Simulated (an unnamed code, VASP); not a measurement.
# SnO2: VASP beside the unnamed code

Contents of INCAR:

```
PREC = Accurate
ENCUT = 520
EDIFF = 1E-7
ISMEAR = 0
SIGMA = 0.05
LREAL = F
LASPH = T
NELM = 80
ALGO = Normal
ISIF = 2
LWAVE = F
LCHARG = T
GGA = PE
IVDW = 12
LELF = T
LVHAR = T
NBANDS = 35
```

File KPOINTS:

```
regular mesh
0
Gamma
  12 12 4
```

POSCAR

```
SnO2
1.0
    3.2534699563      0.0000000000      0.0000000000
   -1.6267349781      2.8175876326      0.0000000000
    0.0000000000      0.0000000000     10.4691461301
Sn O
2 4
Direct
    0.0000000000      0.0000000000      0.5000000000
    0.0000000000      0.0000000000      0.0000000000
    0.6666666667      0.3333333333      0.4017901367
    0.6666666667      0.3333333333      0.0982098633
    0.3333333333      0.6666666667      0.5982098633
    0.3333333333      0.6666666667      0.9017901367
```

Input for the unnamed code:

```yaml
crystal:
  lattice:
    - [3.2534699563, 0.0, 0.0]
    - [-1.6267349781, 2.8175876326, 0.0]
    - [0.0, 0.0, 10.4691461301]
  atoms:
    - { symbol: Sn, position: [0.0, 0.0, 0.5] }
    - { symbol: Sn, position: [0.0, 0.0, 0.0] }
    - { symbol: O, position: [0.6666666667, 0.3333333333, 0.4017901367] }
    - { symbol: O, position: [0.6666666667, 0.3333333333, 0.0982098633] }
    - { symbol: O, position: [0.3333333333, 0.6666666667, 0.5982098633] }
    - { symbol: O, position: [0.3333333333, 0.6666666667, 0.9017901367] }
basis:
  ecutwfc: 520.0
kpoints:
  mp_grid: { grid: [12, 12, 4] }
hamiltonian:
  xc: pbe
  dispersion: d3bj
scf:
  occupations: { method: gaussian, width: 0.05 }
output:
  forces: true
  stress: true
  eigenvalues: true
```

Alike in both runs: task single point; functional PBE; dispersion D3(BJ); k mesh 12 × 12 × 4; occupations gaussian, width 0.05 eV; no spin polarisation.

|  | VASP | unnamed code |
| --- | --- | --- |
| version | VASP 6.6.1 | unnamed code |
| potentials or method | VASP PAW PBE potentials, release 64 (Sn_d, O) | scalar-relativistic, plane waves, PAW |
| plane-wave cutoff (eV) | 520 | 520 |
| valence electrons in the cell | 52 | 52 |

|  | VASP | unnamed code | unnamed code less VASP |
| --- | --- | --- | --- |
| gap on the k mesh at the Fermi level (eV) | 1.83 | 1.86 | +0.025 |
| least direct gap on the mesh (eV) | 2.15 | 2.17 | +0.020 |
| pressure (GPa) | -4.4 | -4.9 | -0.50 |
| traceless stress, the component that is largest in VASP (GPa) | 1.64 | 1.96 | +0.315 |
| rms of the force components (eV/Å) | 0.166 | 0.189 | +0.0238 |

Atom by atom the forces differ by 0.024 eV/Å (rms over components).

Run times:

|  | VASP | unnamed code |
| --- | --- | --- |
| wall time | not given | 3.8 s |
| run on | 1 core | 1 thread |
| processor | virtual AMD Turin | AMD EPYC 9R45 (Zen 5) |
| launch command | `mpirun -np 1 vasp_std > vasp.out` | `dft run input.yaml --threads 1 --pin off --max-ram 2048MiB --backend cpu --events-out ev --progress --plain --runs-dir out` |

Each run was timed once on a shared host, so it is rough. A run may also have computed things that aren't shown. The unnamed code was a development build. These times show the scale of the cost.
